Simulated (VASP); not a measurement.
A run of VASP 6.6.1:

The input INCAR:

```
SYSTEM = CaC2
ALGO     = Normal         ! electronic algorithm
EDIFF    = 1E-6           ! SCF threshold, eV
ENCUT    = 600            ! plane-wave cutoff, eV
GGA_COMPAT= .False.      
ISIF     = 2              ! what is computed and relaxed
ISMEAR   = 0              ! smearing method
LASPH    = .True.         ! aspherical terms in the spheres
LCHARG   = .False.        ! write CHGCAR
LREAL    = .False.        ! projectors in reciprocal space
LWAVE    = .False.        ! write WAVECAR
NBANDS   = 16             ! bands
NELM     = 120            ! most SCF steps
PREC     = Accurate       ! precision mode
SIGMA    = 0.05           ! smearing width, eV
```

The input KPOINTS:

```
k-points
0
Gamma
  10 10 10
  0 0 0
```

Contents of POSCAR:

```
CaC2
1.0
   -1.8789219473      1.8789219473      3.1388106270
    1.8789219473     -1.8789219473      3.1388106270
    1.8789219473      1.8789219473     -3.1388106270
Ca C
1 2
Direct
    0.0000000000      0.0000000000      0.0000000000
    0.5863715445      0.5996770466     -0.0133055021
    0.3870174513      0.4003229534     -0.0133055021
```

Potentials or basis: VASP PAW LDA potentials, release 64 (Ca_sv, C).

Command:

```sh
$ cat potpaw_LDA.64/Ca_sv/POTCAR potpaw_LDA.64/C/POTCAR > POTCAR
$ mpirun -np 1 vasp_std > vasp.out
```

Hardware: 1 thread of Intel(R) Xeon(R) Processor (Emerald Rapids) (shared host).

Question: How long does it take, and how much memory?

Answer: It took 2.9 min on 1 thread of Intel(R) Xeon(R) Processor (Emerald Rapids) (shared host), peak memory 0.28 GiB. Counts: scf iterations 14, k points 171.
